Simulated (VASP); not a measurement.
# Si10H4F in VASP: further runs, part 2 of 2

VASP 6.6.1. The steps go on from the part before.

## 3. Single point, PBE

Contents of INCAR:

```
ALGO = Normal ; EDIFF = 1E-6
ENCUT = 520 ; GGA = PE
ISIF = 2 ; ISMEAR = 0
LASPH = True ; LCHARG = False
LREAL = Auto ; LWAVE = False
NBANDS = 72 ; NELM = 100
PREC = Accurate ; SIGMA = 0.05
```

Contents of KPOINTS:

```
k-points
0
Gamma
  2 2 1
```

Contents of POSCAR:

```
Si10H4F
1.0
    7.6791800000      0.0000000000      0.0000000000
    0.0000000000      7.6791800000      0.0000000000
    0.0000000000      0.0000000000     18.2555000000
H Si F
8 20 2
Direct
    0.4093920184      0.0000000000      0.0547780121
    0.0906079816      0.0000000000      0.0547780121
    0.9093920184      0.0000000000      0.0547780121
    0.5906079816      0.0000000000      0.0547780121
    0.4093920184      0.5000000000      0.0547780121
    0.0906079816      0.5000000000      0.0547780121
    0.9093920184      0.5000000000      0.0547780121
    0.5906079816      0.5000000000      0.0547780121
    0.2500000000      0.0000000000      0.1021883816
    0.7500000000      0.0000000000      0.1021883816
    0.2500000000      0.5000000000      0.1021883816
    0.7500000000      0.5000000000      0.1021883816
    0.2591709011      0.2500570373      0.1739933719
    0.7515526397      0.2507184361      0.1725449864
    0.2493824862      0.7502816707      0.1784538358
    0.7445001940      0.7507905792      0.1799979732
    0.0035153493      0.2506547574      0.2423630687
    0.5075454671      0.2439332064      0.2494258717
   -0.0009047841      0.7535834555      0.2537965545
    0.4935968424      0.7574918155      0.2588629180
    0.0040624129      0.0148168164      0.3221721125
    0.4840018075      0.0122141947      0.3354521103
   -0.0041708880      0.4935485299      0.3234908384
    0.4988759216      0.4939296904      0.3270700337
    0.2316552028      0.0695796947      0.4092580866
    0.7549299535      0.0943559078      0.3888883350
    0.2451260421      0.3550846575      0.3672748487
    0.7490291932      0.4073768293      0.3900939443
    0.7572683542      0.4773845645      0.4742322040
    0.8134877682      0.0511316312      0.4731140204
```

Potentials or basis: VASP PAW PBE potentials, release 64 (H, Si, F).

The run is started by

```
$ cat potpaw_PBE.64/H/POTCAR potpaw_PBE.64/Si/POTCAR potpaw_PBE.64/F/POTCAR > POTCAR
$ mpirun -np 1 vasp_std > vasp.out
```

OUTCAR:

```text
EDIFF = 1E-6
   ENCUT = 520
   GGA = PE
   ISIF = 2
   ISMEAR = 0
   LASPH = True
   LREAL = Auto
   NELM = 100
   PREC = Accurate

 ion  position               nearest neighbor table
   1  0.409  0.000  0.055-   9 1.50
   2  0.091  0.000  0.055-   9 1.50
   3  0.909  0.000  0.055-  10 1.50
   4  0.591  0.000  0.055-  10 1.50
   5  0.409  0.500  0.055-  11 1.50
   6  0.091  0.500  0.055-  11 1.50
   7  0.909  0.500  0.055-  12 1.50
   8  0.591  0.500  0.055-  12 1.50
   9  0.250  0.000  0.102-   1 1.50   2 1.50  13 2.33  15 2.37
  10  0.750  0.000  0.102-   3 1.50   4 1.50  14 2.31  16 2.38
  11  0.250  0.500  0.102-   5 1.50   6 1.50  13 2.33  15 2.37
  12  0.750  0.500  0.102-   7 1.50   8 1.50  14 2.31  16 2.39
  13  0.259  0.250  0.174-  11 2.33   9 2.33  17 2.33  18 2.35
  14  0.752  0.251  0.173-  12 2.31  10 2.31  17 2.32  18 2.34
  15  0.249  0.750  0.178-  19 2.36   9 2.37  11 2.37  20 2.38
  16  0.745  0.751  0.180-  19 2.37  10 2.38  12 2.39  20 2.41
  17  0.004  0.251  0.242-  14 2.32  21 2.32  13 2.33  23 2.38  27 3.05
  18  0.508  0.244  0.249-  14 2.34  13 2.35  22 2.38  24 2.39  27 3.07
  19  0.999  0.754  0.254-  21 2.36  15 2.36  23 2.37  16 2.37
  20  0.494  0.757  0.259-  24 2.38  15 2.38  22 2.41  16 2.41
  21  0.004  0.015  0.322-  17 2.32  26 2.35  19 2.36  25 2.40
  22  0.484  0.012  0.335-  18 2.38  26 2.38  25 2.40  20 2.41
  23  0.996  0.494  0.323-  27 2.33  28 2.35  19 2.37  17 2.38
  24  0.499  0.494  0.327-  28 2.34  27 2.34  20 2.38  18 2.39
  25  0.232  0.070  0.409-  27 2.32  21 2.40  22 2.40
  26  0.755  0.094  0.389-  30 1.64  21 2.35  22 2.38  28 2.40
  27  0.245  0.355  0.367-  25 2.32  23 2.33  24 2.34  17 3.05  18 3.07
  28  0.749  0.407  0.390-  29 1.63  24 2.34  23 2.35  26 2.40
  29  0.757  0.477  0.474-  28 1.63
  30  0.813  0.051  0.473-  26 1.64

  LATTYP: Found a simple tetragonal cell.
 ALAT       =     7.6791800000
 C/A-ratio  =     2.3772720525

  Lattice vectors:

 A1 = (   7.6791800000,   0.0000000000,   0.0000000000)
 A2 = (   0.0000000000,   7.6791800000,   0.0000000000)
 A3 = (   0.0000000000,   0.0000000000,  18.2555000000)

Analysis of symmetry for initial positions (statically):
=====================================================================
 Subroutine PRICEL returns:
 Original cell was already a primitive cell.

 Routine SETGRP: Setting up the symmetry group for a
 simple tetragonal supercell.

 Subroutine GETGRP returns: Found  1 space group operations
 (whereof  1 operations were pure point group operations)
 out of a pool of 16 trial point group operations.

The static configuration has the point symmetry C_1 .

Analysis of symmetry for dynamics (positions and initial velocities):
=====================================================================
 Subroutine PRICEL returns:
 Original cell was already a primitive cell.

 Routine SETGRP: Setting up the symmetry group for a
 simple tetragonal supercell.

 Subroutine GETGRP returns: Found  1 space group operations
 (whereof  1 operations were pure point group operations)
 out of a pool of 16 trial point group operations.

The dynamic configuration has the point symmetry C_1 .

 Subroutine INISYM returns: Found  1 space group operations
 (whereof  1 operations are pure point group operations),
 and found     1 'primitive' translations

[... 102 lines left out ...]

 Found      4 irreducible k-points:

 Following reciprocal coordinates:
            Coordinates               Weight
  0.000000  0.000000  0.000000      1.000000
  0.500000  0.000000  0.000000      1.000000
  0.000000  0.500000  0.000000      1.000000
  0.500000  0.500000  0.000000      1.000000
   k-points           NKPTS =      4   k-points in BZ     NKDIM =      4   number of bands    NBANDS=     72
   number of dos      NEDOS =    301   number of ions     NIONS =     30
   total plane-waves  NPLWV = 504000
   dimension x,y,z NGX =    60 NGY =   60 NGZ =  140
   dimension x,y,z NGXF=   120 NGYF=  120 NGZF=  280
   ions per type =               8  20   2
   NGX,Y,Z   is equivalent  to a cutoff of  12.99, 12.99, 12.75 a.u.
   NGXF,Y,Z  is equivalent  to a cutoff of  25.98, 25.98, 25.50 a.u.
 SYSTEM =  unknown system
   PREC   = accura    normal or accurate (medium, high low for compatibility)
   ISTART =      0    job   : 0-new  1-cont  2-samecut
   ICHARG =      2    charge: 1-file 2-atom 10-const
   ISPIN  =      1    spin polarized calculation?
   LNONCOLLINEAR =      F non collinear calculations
   LSORBIT =      F    spin-orbit coupling
   LASPH  =      T    aspherical Exc in radial PAW
   ENCUT  =  520.0 eV  38.22 Ry    6.18 a.u.  14.28 14.28 33.94*2*pi/ulx,y,z
   NELM   =    100;   NELMIN=  2; NELMDL= -5     # of ELM steps
   EDIFF  = 0.1E-05   stopping-criterion for ELM
   LREAL  =      T    real-space projection
   EDIFFG = 0.1E-04   stopping-criterion for IOM
   NSW    =      0    number of steps for IOM
[... 5 lines left out ...]
   TEBEG  =    0.0;   TEEND  =   0.0 temperature during run
   PSTRESS=    0.0 pullay stress
   NELECT =     102.0000    total number of electrons
   NUPDOWN=      -1.0000    fix difference up-down
   EMIN   =  10.00;   EMAX   =-10.00  energy-range for DOS
   EFERMI =   0.00;   METHOD = LEGACY
   ISMEAR =     0;   SIGMA  =   0.05  broadening in eV -4-tet -1-fermi 0-gaus
   EFERMI_NEDOS =   21; number of points for ismear=-14 and -15
   IALGO  =     38    algorithm
   IMIX   =      4    mixing-type and parameters
     AMIX     =   0.40;   BMIX     =  1.00
     AMIX_MAG =   1.60;   BMIX_MAG =  1.00
  volume/ion in A,a.u.               =      35.88       242.16
  Fermi-wavevector in a.u.,A,eV,Ry     =   0.746335  1.410368  7.578660  0.557016
  Thomas-Fermi vector in A             =   1.842132
   LORBIT       =      0    0 simple, 1 ext, 2 COOP (PROOUT), +10 PAW based schemes
   GGA     = PE    functional components
   LHFCALC =     F    Hartree Fock is set to
   AEXX    =    0.0000 exact exchange contribution
   IVDW    =     0    specifies the selected vdW correction
   LEPSILON=     F    determine dielectric tensor
   LRPA    =     F    only Hartree local field effects (RPA)
 non-spin polarized calculation
 Gauss-broadening in eV      SIGMA  =   0.05
  energy-cutoff  :      520.00
  volume of cell :     1076.52
 maximum number of plane-waves:     29043
 NGX is ok and might be reduce to    60

 number of electron     102.0000008 magnetization

 Free energy of the ion-electron system (eV)
  ---------------------------------------------------
  ext. energy  EPLUGINS =         0.00000000
  ---------------------------------------------------
  free energy    TOTEN  =      -140.68127923 eV

  energy without entropy =     -140.68127923  energy(sigma->0) =     -140.68127923

 E-fermi :  -0.8298     XC(G=0):  -4.6644

 val. band max:       -1.0977211168   @ k =   0.0000   0.5000   0.0000
 cond. band min:      -0.3230282585   @ k =   0.0000   0.0000   0.0000
 fundamental gap:      0.7746928583
 Fermi energy:        -0.8297722097

 k-point     1 :       0.0000    0.0000    0.0000
  band No.  band energies     occupation
      1     -25.4821      2.00000
      2     -25.3054      2.00000
      3     -12.3972      2.00000
      4     -11.2654      2.00000
      5     -10.5517      2.00000
      6     -10.4423      2.00000
[... 253 lines left out ...]
     62       2.6660      0.00000
     63       2.7234      0.00000
 [bands above 63 left out]

------------------------ aborting loop because EDIFF is reached ----------------------------------------

  FORCE on cell =-STRESS in cart. coord.  units (eV):
  Direction    XX          YY          ZZ          XY          YZ          ZX
  --------------------------------------------------------------------------------------
  -------------------------------------------------------------------------------------
  Total       16.5655395      2.2324201      1.0713479      0.0600774     -1.3091604     -0.7484071
  in kB       24.6543035      3.3224853      1.5944749      0.0894126     -1.9484085     -1.1138458
  external PRESSURE =       9.8570879 kB  Pullay stress =       0.0000000 kB

 VOLUME and BASIS-vectors are now :
 -----------------------------------------------------------------------------
  energy-cutoff  :      520.00
  volume of cell :     1076.52
      direct lattice vectors                 reciprocal lattice vectors
     7.679180000  0.000000000  0.000000000     0.130222237  0.000000000  0.000000000
     0.000000000  7.679180000  0.000000000     0.000000000  0.130222237  0.000000000
     0.000000000  0.000000000 18.255500000     0.000000000  0.000000000  0.054778012

 POSITION                                       TOTAL-FORCE (eV/Angst)
 -----------------------------------------------------------------------------------
      3.14379      0.00000      1.00000        -0.623011     -0.099469     -0.025697
      0.69580      0.00000      1.00000         0.611624     -0.015454      0.022844
      6.98338      0.00000      1.00000        -0.619765     -0.113941      0.003597
      4.53539      0.00000      1.00000         0.617397     -0.061027     -0.017268
      3.14379      3.83959      1.00000        -0.645643      0.111317     -0.040539
      0.69580      3.83959      1.00000         0.609009      0.008305      0.043077
[... 22 lines left out ...]
      5.81520      3.66592      8.65735        -0.012820      0.082976      0.178776
      6.24692      0.39265      8.63693        -0.362852     -0.264623      0.329352
 -----------------------------------------------------------------------------------
    total drift:                                0.004275     -0.011595      0.006691

  FREE ENERGIE OF THE ION-ELECTRON SYSTEM (eV)
  ---------------------------------------------------
  free  energy   TOTEN  =      -140.6812792330 eV

  energy  without entropy=     -140.6812792330  energy(sigma->0) =     -140.68127923
```

Run time: 6 min. Hardware: 1 thread of Intel Xeon 6975P-C (Granite Rapids), shared host; peak memory 1 GiB.

What came out:

```
Free energy            : -140.6813 eV
Largest force          : 0.656 eV/Å
Band gap on the k mesh : 0.77 eV (least direct gap 0.87 eV)
```

Forces in eV/Å, atoms in the order of the input:
```
H   -0.623 -0.099 -0.026
H    0.612 -0.015  0.023
H   -0.620 -0.114  0.004
H    0.617 -0.061 -0.017
H   -0.646  0.111 -0.041
H    0.609  0.008  0.043
H   -0.617  0.128  0.027
H    0.636  0.092 -0.026
Si   0.098 -0.156 -0.026
Si  -0.077 -0.257 -0.027
Si   0.237  0.188  0.008
Si  -0.209  0.351 -0.030
Si  -0.038  0.003 -0.010
Si  -0.010  0.000  0.000
Si   0.010  0.001  0.005
Si   0.028  0.002 -0.003
Si  -0.018 -0.006  0.025
Si  -0.028  0.009 -0.049
Si   0.016  0.029  0.029
Si   0.036 -0.018 -0.028
Si   0.059  0.021  0.079
Si   0.120 -0.003 -0.085
Si  -0.014  0.008  0.008
Si   0.024 -0.015 -0.024
Si   0.187  0.017 -0.069
Si  -0.026 -0.006 -0.113
Si   0.013  0.046 -0.024
Si  -0.002 -0.081 -0.161
F   -0.013  0.083  0.179
F   -0.363 -0.265  0.329
```

Levels at points of the mesh, in eV from the valence-band top:
```
           k point  band 48  band 49  band 50  band 51  band 52  band 53  band 54  band 55
(0.00, 0.00, 0.00)    -0.53    -0.35    -0.27    -0.24     0.77     1.30     1.53     1.66
(0.50, 0.00, 0.00)    -0.78    -0.46    -0.42    -0.10     1.20     1.98     2.14     2.26
(0.00, 0.50, 0.00)    -0.97    -0.33    -0.17     0.00     0.87     1.65     1.80     2.19
(0.50, 0.50, 0.00)    -1.07    -1.02    -0.77    -0.01     1.44     2.19     2.29     2.35
```

Caveat: there is no dipole correction, which matters where the two faces differ.
